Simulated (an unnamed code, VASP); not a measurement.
## Ge2N in VASP and in the unnamed code

```
Ge N
1.0
     2.89907   -2.56076    0.00000
     2.89907    2.56076    0.00000
     0.00000    0.00000    3.62540
Ge N
4 2
Cartesian
  4.0036 0.0000 0.0000
  1.7945 0.0000 1.8127
  1.7945 0.0000 0.0000
  4.0036 0.0000 1.8127
  2.8991 -2.3523 0.9064
  2.8991 2.3523 2.7191
```

Alike in both runs: task relaxation of cell and atoms; functional PBE; k mesh 4 × 4 × 6; occupations gaussian, width 0.1 eV; no spin polarisation.

|  | VASP | unnamed code |
| --- | --- | --- |
| version | VASP 6.6.1 | unnamed code |
| potentials or method | VASP PAW PBE potentials, release 64 (Ge_d, N) | scalar-relativistic, plane waves, PAW |
| plane-wave cutoff (eV) | 600 | 420 |
| valence electrons in the cell | 66 | 66 |

```tsv
	VASP	unnamed code	unnamed code less VASP
gap on the k mesh at the Fermi level, each at its own relaxed structure (eV)	none	none	-
relaxed volume (Å³/atom)	17.10	18.38	+1.282
relaxed length of the cell vector where the two differ most in proportion (Å)	5.494	5.671	+0.1766
```

A gap of «none» marks a metal or a gap that the smearing closes. One of these differences is far larger than is usual between the two programs; its cause wasn't traced.

The k mesh is coarse, so the values compare programs but aren't converged. Noted on VASP's run: the volume moved by over 15 %.

Run times:

|  | VASP | unnamed code |
| --- | --- | --- |
| wall time | not given | 135 s |
| run on | 1 core | 1 thread |
| processor | virtual AMD Turin | Arm Neoverse V2 |
| launch command | `mpirun -np 1 vasp_std > vasp.out` | `dft run input.yaml --threads 1 --pin off --max-ram 2560MiB --backend cpu --events-out ev --progress --plain --runs-dir out` |

Each time is that of a single run on a shared host, so it is rough. The unnamed code's time covers its whole relaxation, of 26 steps. The unnamed code was a development build. These times show the scale of the cost.
